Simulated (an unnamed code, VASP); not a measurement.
Two plane-wave programs on AlGaN2

The input INCAR:

```
ALGO = Normal
EDIFF = 1E-6
ENCUT = 1330
GGA_COMPAT = False
ISIF = 2
ISMEAR = 0
LASPH = True
LCHARG = False
LREAL = False
LWAVE = False
NBANDS = 21
NELM = 120
PREC = Accurate
SIGMA = 0.05
```

KPOINTS

```
k-points
0
Gamma
  8 8 6
```

POSCAR

```
AlGaN2
1.0
    2.9595221457      0.0000000000      0.0000000000
    0.0000000000      2.9595221457      0.0000000000
    0.0000000000      0.0000000000      4.6035466767
Al Ga N
1 1 2
Direct
    0.5000000000      0.5000000000      0.5000000000
    0.0000000000      0.0000000000      0.0000000000
    0.5000000000      0.0000000000      0.7400513246
    0.0000000000      0.5000000000      0.2599486754
```

Input for the unnamed code:

```yaml
crystal:
  lattice:
    - [2.9595221457, 0.0, 0.0]
    - [0.0, 2.9595221457, 0.0]
    - [0.0, 0.0, 4.6035466767]
  atoms:
    - { symbol: Al, position: [0.5, 0.5, 0.5] }
    - { symbol: Ga, position: [0.0, 0.0, 0.0] }
    - { symbol: "N", position: [0.5, 0.0, 0.7400513246] }
    - { symbol: "N", position: [0.0, 0.5, 0.2599486754] }
basis:
  ecutwfc: 420
kpoints:
  mp_grid: { grid: [8, 8, 6] }
hamiltonian:
  xc: lda
scf:
  occupations: { method: gaussian, width: 0.05 }
output:
  forces: true
  stress: true
  eigenvalues: true
  write_density: true
  write_potential: true
  elf: true
  volumetric_format: npy
```

Change from the starting cell: strain -0.050 along x and y, +0.050 along z, atoms carried along.

Alike in both runs: task single point; functional LDA; k mesh 8 × 8 × 6; occupations gaussian, width 0.05 eV; no spin polarisation.

|  | VASP | unnamed code |
| --- | --- | --- |
| version | VASP 6.6.1 | unnamed code |
| potentials or method | VASP PAW LDA potentials, release 64 (Al, Ga_d, N_h) | scalar-relativistic, plane waves, PAW |
| plane-wave cutoff (eV) | 1330 | 420 |
| valence electrons in the cell | 26 | 26 |

|  | VASP | unnamed code | unnamed code less VASP |
| --- | --- | --- | --- |
| gap on the k mesh at the Fermi level (eV) | 2.91 | 2.93 | +0.017 |
| least direct gap on the mesh (eV) | 3.25 | 3.24 | -0.014 |
| pressure (GPa) | 12.7 | 11.7 | -1.02 |
| traceless stress, the component that is largest in VASP (GPa) | -11.07 | -11.19 | -0.113 |
| rms of the force components (eV/Å) | 0.052 | 0.064 | +0.0124 |

LDA's correlation is that of Perdew and Zunger in VASP and of Perdew and Wang (1992) in the unnamed code. Atom by atom the forces differ by 0.012 eV/Å (rms over components).

How long it took:

|  | unnamed code | VASP |
| --- | --- | --- |
| wall time | 1.6 s | not given |
| run on | 2 threads | 1 core |
| processor | Intel Xeon Platinum 8375C (Ice Lake) | Intel Xeon Platinum 8375C (Ice Lake) |
| launch command | `dft run input.yaml --threads 2 --pin off --max-ram 5120MiB --backend cpu --events-out ev --progress --plain --runs-dir out` | `mpirun -np 1 vasp_std > vasp.out` |

Each time is that of a single run on a shared host, so it is rough. A run may also have computed things that aren't shown. The unnamed code was a development build. These times show the scale of the cost.
